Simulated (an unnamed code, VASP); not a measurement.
One calculation of Ca, two programs

INCAR

```
SYSTEM = Ca
PREC = Accurate
ENCUT = 520
EDIFF = 1E-7
ISMEAR = -1
SIGMA = 0.1
LREAL = .FALSE.
LASPH = .TRUE.
NELM = 80
ALGO = Normal
ISIF = 2
LWAVE = .FALSE.
LCHARG = .FALSE.
GGA = PS
NBANDS = 22
```

The input KPOINTS:

```
Automatic mesh
0
G
  7 7 10
  0 0 0
```

Contents of POSCAR:

```
Ca
1.0
    6.4399145845      0.0000000000      0.0000000000
   -3.2199572923      5.5771296284      0.0000000000
    0.0000000000      0.0000000000      3.8439180333
Ca
3
Direct
    1.0000000000      1.0000000000      0.0000000000
    0.3333333333      0.6666666667      0.5000000000
    0.6666666667      0.3333333333      0.5000000000
```

Input for the unnamed code:

```yaml
crystal:
  lattice:
    - [6.4399145845, 0.0, 0.0]
    - [-3.2199572923, 5.5771296284, 0.0]
    - [0.0, 0.0, 3.8439180333]
  atoms:
    - { symbol: Ca, position: [1.0, 1.0, 0.0] }
    - { symbol: Ca, position: [0.3333333333, 0.6666666667, 0.5] }
    - { symbol: Ca, position: [0.6666666667, 0.3333333333, 0.5] }
hamiltonian:
  xc: pbesol
  pseudopotentials:
    kind: paw
    paw:
      Ca: "pseudopotentials/Ca.paw"
basis:
  ecutwfc: 420
  fft_grid_basis: typed
kpoints:
  mp_grid: { grid: [7, 7, 10], shift: [0, 0, 0] }
magnetization:
  spin_polarized: false
scf:
  occupations: { method: fermi_dirac, width: 0.1 }
  lower_state_search: "off"
output:
  stress: true
```

Alike in both runs: task single point; functional PBEsol; k mesh 7 × 7 × 10; occupations fermi-dirac, width 0.1 eV; no spin polarisation.

```csv
,VASP,unnamed code
version,VASP 6.6.1,unnamed code
potentials or method,"VASP PAW PBE potentials, release 64 (Ca_sv)","plane waves (420 eV) with PAW, scalar-relativistic"
plane-wave cutoff (eV),520,420
valence electrons in the cell,30,30
```

|  | VASP | unnamed code | unnamed code less VASP |
| --- | --- | --- | --- |
| pressure (GPa) | -1.6 | -1.7 | 0.00 |
| traceless stress, the component that is largest in VASP (GPa) | 0.11 | 0.11 | +0.001 |

VASP's potentials were made for PBE, not for PBEsol, and the unnamed code warns of the same on its side. The functional is the same, so the differences come from potentials, cutoffs and numerics.
